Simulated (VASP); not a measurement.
# SnBi3O (P4mm) in VASP: a series of runs, part 2 of 2

VASP 6.6.1. The steps go on from the part before.

## (5) Single point, PBE

INCAR

```
PREC     = Accurate       # precision mode
ENCUT    = 520            # plane-wave cutoff, eV
EDIFF    = 1E-6           # SCF threshold, eV
ISMEAR   = 0              # smearing method
SIGMA    = 0.1            # smearing width, eV
LREAL    = False          # projectors in reciprocal space
LASPH    = True           # aspherical terms in the spheres
NELM     = 100            # most SCF steps
ALGO     = Fast           # electronic algorithm
ISIF     = 2              # what is computed and relaxed
LWAVE    = False          # write WAVECAR
LCHARG   = True           # write CHGCAR
GGA      = PE             # functional
LELF     = True           # ELF
LVHAR    = True         
NBANDS   = 40             # bands
```

KPOINTS

```
regular mesh
0
Gamma
  8 8 4
```

POSCAR

```
SnBi3O
1.0
    5.0382328268      0.0000000000      0.0000000000
    0.0000000000      5.0382328268      0.0000000000
    0.0000000000      0.0000000000      8.3229726527
Sn Bi O
1 3 1
Direct
    0.5000000000      0.5000000000      0.1132453719
    0.5000000000      0.0000000000      0.8643873601
    0.0000000000      0.5000000000      0.8643873601
    0.5000000000      0.5000000000      0.6114472748
    0.5000000000      0.5000000000      0.3513027831
```

Potentials or basis: VASP PAW PBE potentials, release 64 (Sn_d, Bi_d, O).

The run is started by

```
cat potpaw_PBE.64/Sn_d/POTCAR potpaw_PBE.64/Bi_d/POTCAR potpaw_PBE.64/O/POTCAR > POTCAR
mpirun -np 1 vasp_std > vasp.out
```

OUTCAR:

```text
PREC = Accurate
   ENCUT = 520
   EDIFF = 1E-6
   ISMEAR = 0
   LREAL = False
   LASPH = True
   NELM = 100
   ISIF = 2
   GGA = PE

 ion  position               nearest neighbor table
   1  0.500  0.500  0.113-   5 1.98   3 3.26   2 3.26   2 3.26   3 3.26
   2  0.500  0.000  0.864-   1 3.26   1 3.26   4 3.28   4 3.28   3 3.56   3 3.56   3 3.56   3 3.56

   3  0.000  0.500  0.864-   1 3.26   1 3.26   4 3.28   4 3.28   2 3.56   2 3.56   2 3.56   2 3.56

[... 1240 lines left out ...]
  --------------------------------------------------------------------------------------
  -------------------------------------------------------------------------------------
  Total       -0.0736531     -0.0736531      0.1088629      0.0000000      0.0000000      0.0000000
  in kB       -0.5585560     -0.5585560      0.8255729      0.0000000      0.0000000      0.0000000
  external PRESSURE =      -0.0971797 kB  Pullay stress =       0.0000000 kB

 VOLUME and BASIS-vectors are now :
 -----------------------------------------------------------------------------
  energy-cutoff  :      520.00
  volume of cell :      211.27
      direct lattice vectors                 reciprocal lattice vectors
     5.038232827  0.000000000  0.000000000     0.198482292  0.000000000  0.000000000
     0.000000000  5.038232827  0.000000000     0.000000000  0.198482292  0.000000000
     0.000000000  0.000000000  8.322972653     0.000000000  0.000000000  0.120149380

 POSITION                                       TOTAL-FORCE (eV/Angst)
 -----------------------------------------------------------------------------------
      2.51912      2.51912      0.94254         0.000000     -0.000000     -0.072107
      2.51912      0.00000      7.19427         0.000000      0.000000      0.004533
      0.00000      2.51912      7.19427         0.000000      0.000000      0.004533
      2.51912      2.51912      5.08906         0.000000      0.000000      0.022886
      2.51912      2.51912      2.92388         0.000000     -0.000000      0.040154
 -----------------------------------------------------------------------------------
    total drift:                                0.000000      0.000000      0.000152

  FREE ENERGIE OF THE ION-ELECTRON SYSTEM (eV)
  ---------------------------------------------------
  free  energy   TOTEN  =       -20.8652614048 eV

  energy  without entropy=      -20.8566016133  energy(sigma->0) =      -20.86093151
```

OSZICAR:

```text
N       E                     dE             d eps       ncg     rms          rms(c)
DAV:   1     0.753150162016E+03    0.75315E+03   -0.32637E+04  3600   0.181E+03
DAV:   2     0.860136591341E+02   -0.66714E+03   -0.65012E+03  3616   0.520E+02
DAV:   3    -0.181962900018E+02   -0.10421E+03   -0.10154E+03  4624   0.213E+02
DAV:   4    -0.235555594666E+02   -0.53593E+01   -0.53409E+01  3992   0.519E+01
DAV:   5    -0.237616446289E+02   -0.20609E+00   -0.20603E+00  4608   0.100E+01    0.965E+00
RMM:   6    -0.212021152838E+02    0.25595E+01   -0.10792E+01  4331   0.101E+01    0.541E+00
RMM:   7    -0.209063659879E+02    0.29575E+00   -0.12190E+00  4819   0.546E+00    0.194E+00
RMM:   8    -0.208558172503E+02    0.50549E-01   -0.27257E-01  4496   0.245E+00    0.730E-01
RMM:   9    -0.208603707037E+02   -0.45535E-02   -0.90731E-02  4873   0.160E+00    0.174E-01
RMM:  10    -0.208641363419E+02   -0.37656E-02   -0.24129E-02  5443   0.794E-01    0.152E-01
RMM:  11    -0.208650675728E+02   -0.93123E-03   -0.49946E-03  4997   0.377E-01    0.371E-02
RMM:  12    -0.208652326993E+02   -0.16513E-03   -0.22165E-03  5466   0.204E-01    0.267E-02
RMM:  13    -0.208652346419E+02   -0.19426E-05   -0.46477E-04  5578   0.952E-02    0.137E-02
RMM:  14    -0.208652533746E+02   -0.18733E-04   -0.28245E-04  5061   0.477E-02    0.440E-03
RMM:  15    -0.208652573081E+02   -0.39335E-05   -0.56286E-05  4287   0.245E-02    0.188E-03
RMM:  16    -0.208652603017E+02   -0.29936E-05   -0.32975E-05  3734   0.136E-02    0.144E-03
RMM:  17    -0.208652612113E+02   -0.90953E-06   -0.10123E-05  3103   0.998E-03    0.939E-04
RMM:  18    -0.208652614048E+02   -0.19350E-06   -0.39914E-06  2828   0.664E-03
   1 F= -.20865261E+02 E0= -.20860932E+02  d E =-.865979E-02
```

Run time: 13 min. Hardware: 1 thread of Oxide Virtual Turin-like, shared host; peak memory 0.5 GiB.

What came out:

```yaml
Free_energy: -20.8653 eV
Pressure: 0.0 GPa
Largest_force: 0.072 eV/Å
Band_gap_on_the_k_mesh: zero (an odd number of electrons rules out a gap without spin polarisation)
```

Forces in eV/Å, atoms in the order of the input:
```
Sn   0.000  0.000 -0.072
Bi   0.000  0.000  0.005
Bi   0.000  0.000  0.005
Bi   0.000  0.000  0.023
O    0.000  0.000  0.040
```

Stress tensor (GPa, compression positive):
```
-0.06  0.00  0.00
 0.00 -0.06  0.00
 0.00  0.00  0.08
```

Caveat: spin-orbit coupling is left out, which moves the levels of the heavy elements.

## (6) Summary

```tsv
cell	k mesh	gap on the mesh (eV)	pressure (GPa)	largest force (eV/Å)
a = 5.038, b = 5.038, c = 8.323 Å, 5 atoms, atomic positions A	8 × 8 × 6	none	0.0	0.06
a = 4.207, b = 4.207, c = 8.759 Å, 5 atoms, atomic positions B	4 × 4 × 2	none	44.5	44.04
a = 4.820, b = 4.820, c = 8.745 Å, 5 atoms, atomic positions C	4 × 4 × 2	none	0.0	0.07
a = 5.038, b = 5.038, c = 8.323 Å, 5 atoms, atomic positions D	8 × 8 × 4	none	0.0	0.07
```

Alike in all rows: task single point; level PBE; potentials or basis VASP PAW PBE potentials, release 64 (Sn_d, Bi_d, O); no spin polarisation; cutoff (eV) 520; smearing gaussian 0.1 eV.

Caveats: some runs use coarse meshes; spin-orbit coupling is left out, which moves the levels of the heavy elements; atoms lie so close that the PAW spheres overlap strongly, which falsifies energies and pressures (at least some runs); forces of over 1 eV/Å act on the atoms, so gaps and moduli don't describe the material at rest (at least some runs).

Absolute energies hang on the potentials; compare differences alone.
